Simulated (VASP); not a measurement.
# InSb (Pmmn) in VASP: a series of runs

Runs on InSb. Level: PBEsol. Tasks: single point.

All numbers are computed with VASP 6.6.1; they aren't measurements. Logs are shortened: lines on timing, memory, paths and dates and some standing lists are left out, and cuts for length are marked.

### Step 1. The cell of the first run

The structure is orthorhombic, space group Pmmn (No. 59). Conventional cell: a = 6.099 Å, b = 6.122 Å, c = 3.273 Å, α = 90.00°, β = 90.00°, γ = 90.00°. In (site symmetry mm2) has 8 Sb at 3.13 to 4.04 Å and 2 In at 3.27 Å within 4.1 Å. Sb (site symmetry mm2) has 8 In at 3.13 to 4.04 Å and 2 Sb at 3.27 Å within 4.1 Å.

### Step 2. Single point, PBEsol (strained and its atoms moved)

INCAR

```
SYSTEM = InSb
ALGO = Normal
EDIFF = 1E-6
ENCUT = 500
GGA = PS
GGA_COMPAT = .False.
ISIF = 2
ISMEAR = 0
LASPH = .True.
LCHARG = .False.
LREAL = .False.
LWAVE = .False.
NBANDS = 26
NELM = 120
PREC = Accurate
SIGMA = 0.1
```

KPOINTS

```
k-points
0
Gamma
  8 8 14
  0 0 0
```

POSCAR

```
InSb
1.0
    6.0992166840      0.0000000000      0.0000000000
    0.0000000000      6.1224384042      0.0000000000
    0.0000000000      0.0000000000      3.2728666594
In Sb
2 2
Direct
    0.0000000000      0.0000000000      0.0743004157
    0.5000000000      0.5000000000      0.9256995843
    0.0000000000      0.5000000000      0.2703839764
    0.5000000000      0.0000000000      0.7296160236
```

Potentials or basis: VASP PAW PBE potentials, release 64 (In_d, Sb).

Run with:

```bash
$ cat potpaw_PBE.64/In_d/POTCAR potpaw_PBE.64/Sb/POTCAR > POTCAR
$ mpirun -np 1 vasp_std > vasp.out
```

OUTCAR:

```text
SYSTEM = InSb
   EDIFF = 1E-6
   ENCUT = 500
   GGA = PS
   ISIF = 2
   ISMEAR = 0
   LASPH = .True.
   LREAL = .False.
   NELM = 120
   PREC = Accurate

 ion  position               nearest neighbor table
   1  0.000  0.000  0.074-   3 3.13   3 3.13   4 3.25   4 3.25   4 3.73   4 3.73
   2  0.500  0.500  0.926-   4 3.13   4 3.13   3 3.25   3 3.25   3 3.73   3 3.73
   3  0.000  0.500  0.270-   1 3.13   1 3.13   2 3.25   2 3.25   2 3.73   2 3.73
   4  0.500  0.000  0.730-   2 3.13   2 3.13   1 3.25   1 3.25   1 3.73   1 3.73

  LATTYP: Found a simple orthorhombic cell.
 ALAT       =     3.2728666594
 B/A-ratio  =     1.8635701722
 C/A-ratio  =     1.8706653956

  Lattice vectors:

 A1 = (   0.0000000000,   0.0000000000,   3.2728666594)
 A2 = (   6.0992166840,   0.0000000000,   0.0000000000)
 A3 = (   0.0000000000,   6.1224384042,   0.0000000000)

Analysis of symmetry for initial positions (statically):
=====================================================================
 Subroutine PRICEL returns:
 Original cell was already a primitive cell.

 Routine SETGRP: Setting up the symmetry group for a
 simple orthorhombic supercell.

 Subroutine GETGRP returns: Found  8 space group operations
 (whereof  4 operations were pure point group operations)
 out of a pool of  8 trial point group operations.

The static configuration has the point symmetry C_2v.
 The point group associated with its full space group is D_2h.

Analysis of symmetry for dynamics (positions and initial velocities):
=====================================================================
 Subroutine PRICEL returns:
 Original cell was already a primitive cell.

 Routine SETGRP: Setting up the symmetry group for a
 simple orthorhombic supercell.

 Subroutine GETGRP returns: Found  8 space group operations
 (whereof  4 operations were pure point group operations)
 out of a pool of  8 trial point group operations.

The dynamic configuration has the point symmetry C_2v.
 The point group associated with its full space group is D_2h.

 Subroutine INISYM returns: Found  8 space group operations
 (whereof  4 operations are pure point group operations),
 and found     1 'primitive' translations

----------------------------------------------------------------------------------------

                                     Primitive cell

  volume of cell :     122.2156
[... 86 lines left out ...]
   ICHARG =      2    charge: 1-file 2-atom 10-const
   ISPIN  =      1    spin polarized calculation?
   LNONCOLLINEAR =      F non collinear calculations
   LSORBIT =      F    spin-orbit coupling
   LASPH  =      T    aspherical Exc in radial PAW
   ENCUT  =  500.0 eV  36.75 Ry    6.06 a.u.  11.12 11.16  5.97*2*pi/ulx,y,z
   NELM   =    120;   NELMIN=  2; NELMDL= -5     # of ELM steps
   EDIFF  = 0.1E-05   stopping-criterion for ELM
   LREAL  =      F    real-space projection
   EDIFFG = 0.1E-04   stopping-criterion for IOM
   NSW    =      0    number of steps for IOM
   IBRION =     -1    ionic relax: 0-MD 1-quasi-New 2-CG
   NFREE  =      0    steps in history (QN), initial steepest desc. (CG)
   ISIF   =      2    stress and relaxation
   ISYM   =      2    0-nonsym 1-usesym 2-fastsym
   POTIM  = 0.5000    time-step for ionic-motion
   TEBEG  =    0.0;   TEEND  =   0.0 temperature during run
   PSTRESS=    0.0 pullay stress
   NELECT =      36.0000    total number of electrons
   NUPDOWN=      -1.0000    fix difference up-down
   EMIN   =  10.00;   EMAX   =-10.00  energy-range for DOS
   EFERMI =   0.00;   METHOD = LEGACY
   ISMEAR =     0;   SIGMA  =   0.10  broadening in eV -4-tet -1-fermi 0-gaus
   EFERMI_NEDOS =   21; number of points for ismear=-14 and -15
   IALGO  =     38    algorithm
   IMIX   =      4    mixing-type and parameters
     AMIX     =   0.40;   BMIX     =  1.00
     AMIX_MAG =   1.60;   BMIX_MAG =  1.00
  volume/ion in A,a.u.               =      30.55       206.19
  Fermi-wavevector in a.u.,A,eV,Ry     =   1.089265  2.058412 16.143277  1.186497
  Thomas-Fermi vector in A             =   2.225464
   LORBIT       =      0    0 simple, 1 ext, 2 COOP (PROOUT), +10 PAW based schemes
   GGA     = PS    functional components
   LHFCALC =     F    Hartree Fock is set to
   AEXX    =    0.0000 exact exchange contribution
   IVDW    =     0    specifies the selected vdW correction
   LEPSILON=     F    determine dielectric tensor
   LRPA    =     F    only Hartree local field effects (RPA)
 non-spin polarized calculation
 Gauss-broadening in eV      SIGMA  =   0.10
  energy-cutoff  :      500.00
  volume of cell :      122.22
 maximum number of plane-waves:      3144
 NGX is ok and might be reduce to    48

 number of electron      35.9999995 magnetization

 Free energy of the ion-electron system (eV)
  ---------------------------------------------------
  ext. energy  EPLUGINS =         0.00000000
  ---------------------------------------------------
  free energy    TOTEN  =       -14.83709985 eV

  energy without entropy =      -14.82892432  energy(sigma->0) =      -14.83301209

 E-fermi :   6.0414     XC(G=0):  -9.6757

 val. band max:        6.0383411514   @ k =   0.3750   0.3750   0.1429
 cond. band min:       6.0665055999   @ k =   0.1250   0.5000   0.4286
 fundamental gap:      0.0281644485
 Fermi energy:         6.0413902389

 k-point     1 :       0.0000    0.0000    0.0000
  band No.  band energies     occupation
      1      -8.5007      2.00000
      2      -8.4818      2.00000
      3      -8.3664      2.00000
      4      -8.2818      2.00000
      5      -8.2751      2.00000
      6      -8.2280      2.00000
[... 685 lines left out ...]
     25      13.4198      0.00000
     26      13.4198      0.00000

 [... further k-points ...]
[... 5 lines left out ...]
  --------------------------------------------------------------------------------------
  -------------------------------------------------------------------------------------
  Total       -4.6497446     -3.6248946     -3.8068076      0.0000000      0.0000000      0.0000000
  in kB      -60.9554982    -47.5202996    -49.9050749      0.0000000      0.0000000      0.0000000
  external PRESSURE =     -52.7936242 kB  Pullay stress =       0.0000000 kB

 VOLUME and BASIS-vectors are now :
 -----------------------------------------------------------------------------
  energy-cutoff  :      500.00
  volume of cell :      122.22
      direct lattice vectors                 reciprocal lattice vectors
     6.099216684  0.000000000  0.000000000     0.163955480  0.000000000  0.000000000
     0.000000000  6.122438404  0.000000000     0.000000000  0.163333615  0.000000000
     0.000000000  0.000000000  3.272866659     0.000000000  0.000000000  0.305542542

 POSITION                                       TOTAL-FORCE (eV/Angst)
 -----------------------------------------------------------------------------------
      0.00000      0.00000      0.24318         0.000000      0.000000     -0.030840
      3.04961      3.06122      3.02969         0.000000      0.000000      0.030840
      0.00000      3.06122      0.88493         0.000000      0.000000     -0.143303
      3.04961      0.00000      2.38794         0.000000      0.000000      0.143303
 -----------------------------------------------------------------------------------
    total drift:                                0.000000      0.000000     -0.000000

  FREE ENERGIE OF THE ION-ELECTRON SYSTEM (eV)
  ---------------------------------------------------
  free  energy   TOTEN  =       -14.8370998524 eV

  energy  without entropy=      -14.8289243192  energy(sigma->0) =      -14.83301209
```

stdout:

```text
POSCAR found type information on POSCAR InSb
 POSCAR found :  2 types and       4 ions
 scaLAPACK will be used
 -----------------------------------------------------------------------------
|                                                                             |
|                                                                             |
|     You enforced a specific xc type in the INCAR file but a different       |
|     I HOPE YOU KNOW WHAT YOU ARE DOING!                                     |
|                                                                             |
 -----------------------------------------------------------------------------

 LDA part: xc-table for (Slater+PW92), standard interpolation
 POSCAR, INCAR and KPOINTS ok, starting setup
 FFT: planning ... GRIDC
 FFT: planning ... GRID_SOFT
 FFT: planning ... GRID
 WAVECAR not read
 entering main loop
```

Wall time 12 min (1 thread of Oxide Virtual Turin-like, shared host); peak memory 0.58 GiB.

What came out:

- Free energy: -14.8371 eV
- Pressure: -5.3 GPa
- Largest force: 0.143 eV/Å
- Band gap on the k mesh: zero (bands 18 and 19 overlap by 2.61 eV)

Forces on the atoms (eV/Å):
```
In   0.000  0.000 -0.031
In   0.000  0.000  0.031
Sb   0.000  0.000 -0.143
Sb   0.000  0.000  0.143
```

Caveat: the cell differs from its parent crystal (strained and its atoms moved); the cell stands under tension; the PAW data sets were made with another functional, which shifts forces and pressure a little; spin-orbit coupling is left out, which moves the levels of the heavy elements.

### Step 3. Single point, PBEsol (strained)

INCAR

```
ALGO = Normal
EDIFF = 1E-6
ENCUT = 500
GGA = PS
GGA_COMPAT = False
ISIF = 2
ISMEAR = 0
LASPH = True
LCHARG = False
LREAL = False
LWAVE = False
NBANDS = 26
NELM = 120
PREC = Accurate
SIGMA = 0.1
```

KPOINTS

```
k-points
0
Gamma
  8 8 14
```

POSCAR

```
InSb
1.0
    6.1037162032      0.0000000000      0.0000000000
    0.0000000000      6.0473226536      0.0000000000
    0.0000000000      0.0000000000      3.3380255892
In Sb
2 2
Direct
    0.0000000000      0.0000000000      0.0218551049
    0.5000000000      0.5000000000      0.9781448951
    0.0000000000      0.5000000000      0.2752563035
    0.5000000000      0.0000000000      0.7247436965
```

Potentials or basis: VASP PAW PBE potentials, release 64 (In_d, Sb).

Run with:

```bash
$ cat potpaw_PBE.64/In_d/POTCAR potpaw_PBE.64/Sb/POTCAR > POTCAR
$ mpirun -np 1 vasp_std > vasp.out
```

OUTCAR:

```text
EDIFF = 1E-6
   ENCUT = 500
   GGA = PS
   ISIF = 2
   ISMEAR = 0
   LASPH = True
   LREAL = False
   NELM = 120
   PREC = Accurate

 ion  position               nearest neighbor table
   1  0.000  0.000  0.022-   3 3.14   3 3.14   4 3.21   4 3.21   4 3.85   4 3.85
   2  0.500  0.500  0.978-   4 3.14   4 3.14   3 3.21   3 3.21   3 3.85   3 3.85
   3  0.000  0.500  0.275-   1 3.14   1 3.14   2 3.21   2 3.21   2 3.85   2 3.85
   4  0.500  0.000  0.725-   2 3.14   2 3.14   1 3.21   1 3.21   1 3.85   1 3.85

  LATTYP: Found a simple orthorhombic cell.
 ALAT       =     3.3380255892
 B/A-ratio  =     1.8116465833
 C/A-ratio  =     1.8285408665

  Lattice vectors:

 A1 = (   0.0000000000,   0.0000000000,  -3.3380255892)
 A2 = (   0.0000000000,   6.0473226536,   0.0000000000)
 A3 = (   6.1037162032,   0.0000000000,   0.0000000000)

Analysis of symmetry for initial positions (statically):
=====================================================================
 Subroutine PRICEL returns:
 Original cell was already a primitive cell.

 Routine SETGRP: Setting up the symmetry group for a
[... 174 lines left out ...]

 E-fermi :   5.9183     XC(G=0):  -9.6423

 val. band max:        5.9169662861   @ k =   0.2500   0.0000   0.0714
 cond. band min:       5.9236339617   @ k =   0.1250   0.3750   0.2857
 fundamental gap:      0.0066676756
 Fermi energy:         5.9182565806

 k-point     1 :       0.0000    0.0000    0.0000
  band No.  band energies     occupation
      1      -8.5582      2.00000
      2      -8.5338      2.00000
      3      -8.4479      2.00000
      4      -8.3650      2.00000
      5      -8.3540      2.00000
      6      -8.3056      2.00000
[... 685 lines left out ...]
     25      12.8850      0.00000
     26      12.8850      0.00000

 [... further k-points ...]

------------------------ aborting loop because EDIFF is reached ----------------------------------------

  FORCE on cell =-STRESS in cart. coord.  units (eV):
  Direction    XX          YY          ZZ          XY          YZ          ZX
  --------------------------------------------------------------------------------------
  -------------------------------------------------------------------------------------
  Total       -4.6731269     -3.7768758     -4.2802922      0.0000000      0.0000000      0.0000000
  in kB      -60.7674512    -49.1129652    -55.6591876      0.0000000      0.0000000      0.0000000
  external PRESSURE =     -55.1798680 kB  Pullay stress =       0.0000000 kB

 VOLUME and BASIS-vectors are now :
 -----------------------------------------------------------------------------
  energy-cutoff  :      500.00
  volume of cell :      123.21
      direct lattice vectors                 reciprocal lattice vectors
     6.103716203  0.000000000  0.000000000     0.163834616  0.000000000  0.000000000
     0.000000000  6.047322654  0.000000000     0.000000000  0.165362435  0.000000000
     0.000000000  0.000000000  3.338025589     0.000000000  0.000000000  0.299578291

 POSITION                                       TOTAL-FORCE (eV/Angst)
 -----------------------------------------------------------------------------------
      0.00000      0.00000      0.07295         0.000000      0.000000     -0.029952
      3.05186      3.02366      3.26507         0.000000      0.000000      0.029952
      0.00000      3.02366      0.91881         0.000000      0.000000     -0.144406
      3.05186      0.00000      2.41921         0.000000      0.000000      0.144406
 -----------------------------------------------------------------------------------
    total drift:                                0.000000     -0.000000     -0.000000

  FREE ENERGIE OF THE ION-ELECTRON SYSTEM (eV)
  ---------------------------------------------------
  free  energy   TOTEN  =       -14.8048675853 eV

  energy  without entropy=      -14.7946591474  energy(sigma->0) =      -14.79976337
```

OSZICAR:

```text
N       E                     dE             d eps       ncg     rms          rms(c)
DAV:   1     0.277992379819E+03    0.27799E+03   -0.15176E+04 10400   0.140E+03
DAV:   2     0.909922599840E+01   -0.26889E+03   -0.26274E+03 10802   0.351E+02
DAV:   3    -0.139935527666E+02   -0.23093E+02   -0.22663E+02 13270   0.117E+02
DAV:   4    -0.148629668687E+02   -0.86941E+00   -0.86529E+00 12040   0.243E+01
DAV:   5    -0.149144716072E+02   -0.51505E-01   -0.51487E-01 16170   0.539E+00    0.350E+00
DAV:   6    -0.148178608680E+02    0.96611E-01   -0.21418E-01 13524   0.579E+00    0.190E+00
DAV:   7    -0.148062235154E+02    0.11637E-01   -0.62145E-02 13050   0.226E+00    0.468E-01
DAV:   8    -0.148048570652E+02    0.13665E-02   -0.64708E-03 12590   0.861E-01    0.173E-01
DAV:   9    -0.148048783200E+02   -0.21255E-04   -0.75500E-04 13926   0.196E-01    0.657E-02
DAV:  10    -0.148048672612E+02    0.11059E-04   -0.68582E-05 14122   0.795E-02    0.359E-02
DAV:  11    -0.148048675853E+02   -0.32407E-06   -0.50800E-06 10476   0.211E-02
   1 F= -.14804868E+02 E0= -.14799763E+02  d E =-.102084E-01
```

Wall time 10 min (1 thread of Oxide Virtual Turin-like, shared host); peak memory 0.58 GiB.

Results:

| Quantity | Value |
| --- | --- |
| Free energy | -14.8049 eV |
| Pressure | -5.5 GPa |
| Largest force | 0.144 eV/Å |
| Band gap on the k mesh | zero (bands 18 and 19 overlap by 2.59 eV) |

Forces in eV/Å, atoms in the order of the input:
```
In   0.000  0.000 -0.030
In   0.000  0.000  0.030
Sb   0.000  0.000 -0.144
Sb   0.000  0.000  0.144
```

Levels at points of the mesh, in eV from the Fermi level:
```tsv
k point	band 16	band 17	band 18	band 19	band 20	band 21
(0.00, 0.00, 0.00)	-3.43	-1.75	-1.61	3.28	3.45	4.03
(0.50, 0.00, 0.00)	-3.14	0.17	0.17	2.88	2.88	3.81
(0.00, 0.50, 0.00)	-3.08	0.35	0.35	2.89	2.89	3.82
(0.50, 0.50, 0.00)	-0.27	1.53	1.53	1.66	1.66	2.05
(0.00, 0.00, 0.50)	-1.52	-1.40	-0.79	-0.59	-0.48	0.18
(0.50, 0.00, 0.50)	-2.02	-1.10	-1.10	-1.05	-1.05	2.68
(0.00, 0.50, 0.50)	-2.08	-1.05	-1.05	-0.85	-0.85	2.38
(0.50, 0.50, 0.50)	-3.55	-2.49	-2.49	2.60	2.60	3.00
```

Caveat: the cell differs from its parent crystal (strained); the cell stands under tension; the PAW data sets were made with another functional, which shifts forces and pressure a little; spin-orbit coupling is left out, which moves the levels of the heavy elements.

The gap in the log of VASP goes by the Fermi energy; the results here count the filled bands.